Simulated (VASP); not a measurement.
Write the native input for VASP 6.6.1 that does the following.

```yaml
Task: relaxation of cell and atoms
Functional: PBE
Potentials_or_basis: VASP PAW PBE potentials, release 64 (Rb_sv, Ge_d, N)
Cutoff: 600 eV
k_mesh: 4 × 4 × 4
Occupations: gaussian, width 0.1 eV
Spin: no spin polarisation
Dipole_correction: no
Further_INCAR_settings: ALGO = Normal; EDIFF = 1e-06; IBRION = 2; EDIFFG = -0.04; NSW = 90; ISIF = 3
```

The structure of RbGeN lies in POSCAR:

```
RbGeN
1.0
    3.3111261200     -2.8212770600      0.0000000000
    3.3111261200      2.8212770600      0.0000000000
   -1.1384445100      0.0000000000      4.1833495000
Rb Ge N
1 1 1
Direct
    0.0000000000      0.0000000000      0.0000000000
    0.5000000000      0.5000000000      0.0000000000
    0.5000000000      0.5000000000      0.5000000000
```

These files were run (other wordings do the same):

INCAR

```
SYSTEM = RbGeN
PREC = Accurate
ENCUT = 600
EDIFF = 1E-6
ISMEAR = 0
SIGMA = 0.1
LREAL = .False.
LASPH = .True.
NELM = 100
ALGO = Normal
ISIF = 3
LWAVE = .False.
LCHARG = .False.
GGA = PE
IBRION = 2
NSW = 90
EDIFFG = -0.04
```

KPOINTS

```
Automatic mesh
0
Gamma
  4 4 4
  0 0 0
```

Potentials or basis: VASP PAW PBE potentials, release 64 (Rb_sv, Ge_d, N).

Launch:

```console
$ cat potpaw_PBE.64/Rb_sv/POTCAR potpaw_PBE.64/Ge_d/POTCAR potpaw_PBE.64/N/POTCAR > POTCAR
$ mpirun -np 1 vasp_std > vasp.out
```

It gave:

- Relaxed volume: 28.66 Å³/atom
- Relaxed cell: a = 5.103 Å, b = 5.103 Å, c = 3.883 Å, α = 112.36°, β = 112.36°, γ = 87.12°
- Space group after relaxing (to 0.05 Å): Immm (No. 71)
- Energy gained by relaxing: 513.9 meV/atom
- Ionic steps: 24
- Pressure after relaxing: 0.1 GPa
- Band gap on the k mesh: zero (band 14 reaches 1.84 eV, above the bottom of band 15 at 1.42 eV)

Caveat: the k points lie up to 0.48 Å⁻¹ apart in the final cell.

Run time: 6.7 min on 1 thread of Intel(R) Xeon(R) Platinum 8488C (Sapphire Rapids), on a shared host, peak memory 0.24 GiB.
